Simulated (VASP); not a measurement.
Wanted: the native input for a VASP 6.6.1 run.

| Quantity | Value |
| --- | --- |
| Task | electric field gradients |
| Functional | PBE |
| Potentials or basis | VASP PAW PBE potentials, release 64 (Cl) |
| Cutoff | 520 eV |
| k mesh | 14 × 14 × 14 |
| Occupations | fermi-dirac, width 0.08 eV |
| Spin | no spin polarisation |
| Dipole correction | no |
| Further INCAR settings | ALGO = Normal; EDIFF = 1e-08; NBANDS = 14 |

The structure of Cl lies in POSCAR:

```
Cl
1.0
    0.0000000000      3.2086565229      3.2086565229
    3.2086565229      0.0000000000      3.2086565229
    3.2086565229      3.2086565229      0.0000000000
Cl
2
Direct
    0.0000000000      0.0000000000      0.0000000000
    0.2500000000      0.2500000000      0.2500000000
```

These files were run (other wordings do the same):

INCAR

```
SYSTEM = Cl
PREC = Accurate ; ENCUT = 520
EDIFF = 1E-8 ; ISMEAR = -1
SIGMA = 0.08 ; LREAL = .False.
LASPH = .True. ; NELM = 100
ALGO = Normal ; ISIF = 2
LWAVE = .False. ; LCHARG = .False.
GGA = PE ; LEFG = .True.
NBANDS = 14
```

KPOINTS

```
Automatic mesh
0
Gamma
  14 14 14
  0 0 0
```

Potentials or basis: VASP PAW PBE potentials, release 64 (Cl).

The run is started by

```console
$ cat potpaw_PBE.64/Cl/POTCAR > POTCAR
$ mpirun -np 1 vasp_std > vasp.out
```

It gave:

| Property | Result |
| --- | --- |
| Pressure | 0.4 GPa |
| Band gap on the k mesh | zero (bands 7 and 8 overlap by 1.22 eV) |
| Largest electric field gradient by atom | under 0.05 V/Å² on every atom |

Run time: 67 s on 1 thread of Intel(R) Xeon(R) Platinum 8259CL CPU @ 2.50GHz (Skylake/Cascade Lake), on a shared host, peak memory 0.23 GiB.
